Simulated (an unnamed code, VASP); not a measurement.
# ZrS in VASP and in the unnamed code

File POSCAR:

```
ZrS
1.0
    0.0000000000      2.6595434350      2.6595434350
    2.6595434350      0.0000000000      2.6595434350
    2.6595434350      2.6595434350      0.0000000000
Zr S
1 1
Direct
    0.0000000000      0.0000000000      0.0000000000
    0.5000000000      0.5000000000      0.5000000000
```

Contents of INCAR.step1:

```
ALGO     = Normal         # electronic algorithm
EDIFF    = 1E-4           # SCF threshold, eV
ENCUT    = 520            # plane-wave cutoff, eV
GGA      = PE             # functional
ISMEAR   = -1             # smearing method
LASPH    = True           # aspherical terms in the spheres
LCHARG   = False          # write CHGCAR
LDAU     = True           # DFT+U
LDAUJ    = 0 0          
LDAUL    = 2 -1           # shell
LDAUTYPE = 2            
LDAUU    = 4.5 0          # U, eV
LMAXMIX  = 4              # l up to which the mixer works
LREAL    = False          # projectors in reciprocal space
LWAVE    = True           # write WAVECAR
NBANDS   = 16             # bands
NELM     = 150            # most SCF steps
PREC     = Accurate       # precision mode
SIGMA    = 0.05           # smearing width, eV
```

File INCAR.step2:

```
ALGO     = Normal         # electronic algorithm
BPARAM   = 11.95        
CPARAM   = 0.0093       
EDIFF    = 1E-7           # SCF threshold, eV
ENCUT    = 520            # plane-wave cutoff, eV
ISIF     = 2              # what is computed and relaxed
ISMEAR   = -1             # smearing method
ISTART   = 1            
IVDW_NL  = 2            
LASPH    = True           # aspherical terms in the spheres
LCHARG   = False          # write CHGCAR
LDAU     = True           # DFT+U
LDAUJ    = 0 0          
LDAUL    = 2 -1           # shell
LDAUPRINT= 1            
LDAUTYPE = 2            
LDAUU    = 4.5 0          # U, eV
LMAXMIX  = 4              # l up to which the mixer works
LMIXTAU  = True         
LREAL    = False          # projectors in reciprocal space
LUSE_VDW = True         
LWAVE    = False          # write WAVECAR
METAGGA  = R2SCAN         # meta-GGA
NBANDS   = 16             # bands
NELM     = 150            # most SCF steps
PREC     = Accurate       # precision mode
SIGMA    = 0.05           # smearing width, eV
```

KPOINTS

```
k-points
0
Gamma
  9 9 9
```

input.yaml

```yaml
crystal:
  lattice:
    - [0.0, 2.659543435, 2.659543435]
    - [2.659543435, 0.0, 2.659543435]
    - [2.659543435, 2.659543435, 0.0]
  atoms:
    - { symbol: Zr, position: [0.0, 0.0, 0.0] }
    - { symbol: S, position: [0.5, 0.5, 0.5] }
hamiltonian:
  xc: r2scan
  pseudopotentials: { kind: paw }
  dispersion: rvv10
  hubbard:
    sites: [{ species: Zr, l: d, u_eff: 4.5 }]
    projectors: all-electron-atomic
kpoints:
  mp_grid: { grid: [9, 9, 9] }
scf:
  occupations: { method: fermi_dirac, width: 0.05 }
output:
  forces: true
  stress: true
  eigenvalues: true
```

Alike in both runs: task single point; functional r2SCAN; dispersion rVV10; k mesh 9 × 9 × 9; occupations fermi-dirac, width 0.05 eV; no spin polarisation; Hubbard terms Zr d U = 4.5 eV.

```csv
,VASP,unnamed code
version,VASP 6.6.1,unnamed code
potentials or method,"VASP PAW PBE potentials, release 64 (Zr_sv, S)",unnamed-code PAW
plane-wave cutoff (eV),520,500
valence electrons in the cell,18,18
```

|  | VASP | unnamed code | unnamed code less VASP |
| --- | --- | --- | --- |
| gap on the k mesh at the Fermi level (eV) | none | none | - |
| pressure (GPa) | -1.8 | -6.8 | -5.00 |

VASP's potentials were made for PBE, not for r2SCAN. The programs project onto different local orbitals, so the same U acts differently, and such runs can settle in different states. A gap of «none» marks a metal or a gap that the smearing closes.

How long it took:

- unnamed code: 4.6 s of wall time on 1 thread of an Intel Xeon Platinum 8581C (Emerald Rapids), started by `dft run input.yaml --threads 1 --pin off --max-ram 2560MiB --backend cpu --events-out ev --progress --plain --runs-dir out`.

Each time is that of a single run on a shared host, so it is rough. A time includes anything else that the run computed. The unnamed code was a development build. These times show the scale of the cost.
